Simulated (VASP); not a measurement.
Here is a VASP 6.6.1 calculation.

The input INCAR:

```
  PREC = Accurate
  ENCUT = 600
  EDIFF = 1E-6
  ISMEAR = 0
  SIGMA = 0.05
  LREAL = False
  LASPH = True
  NELM = 200
  ALGO = Normal
  ISIF = 2
  LWAVE = False
  LCHARG = False
  GGA = PS
  NBANDS = 19
  GGA_COMPAT = False
  LMAXMIX = 6
```

File KPOINTS:

```
regular mesh
0
Gamma
  4 4 4
```

The input POSCAR:

```
GdO
1.0
    0.0000000000      2.7000000000      2.7000000000
    2.7000000000      0.0000000000      2.7000000000
    2.7000000000      2.7000000000      0.0000000000
Gd O
1 1
Direct
    0.0000000000      0.0000000000      0.0000000000
    0.2500000000      0.2500000000      0.2500000000
```

Potentials or basis: VASP PAW PBE potentials, release 64 (Gd, O).

Command:

```bash
$ cat potpaw_PBE.64/Gd/POTCAR potpaw_PBE.64/O/POTCAR > POTCAR
$ mpirun -np 1 vasp_std > vasp.out
```

(1) Estimate the band gap on the k mesh.

(2) Predict the pressure.

Results:

(1) zero (bands 12 and 13 overlap by 0.01 eV).

(2) -9.6 GPa.

Caveat: the k points lie up to 0.50 Å⁻¹ apart; the PAW data sets were made with another functional, which shifts forces and pressure a little; spin-orbit coupling is left out, which moves the levels of the heavy elements; the run has no spin polarisation; semilocal functionals describe open f shells poorly, which spoils levels, moments and volumes.

Time and hardware: the PBEsol single point behind this (2 atoms in its input) took 31 s of wall time on one MPI rank of Intel Xeon 8259CL. The host was shared with other jobs, which can slow a run.
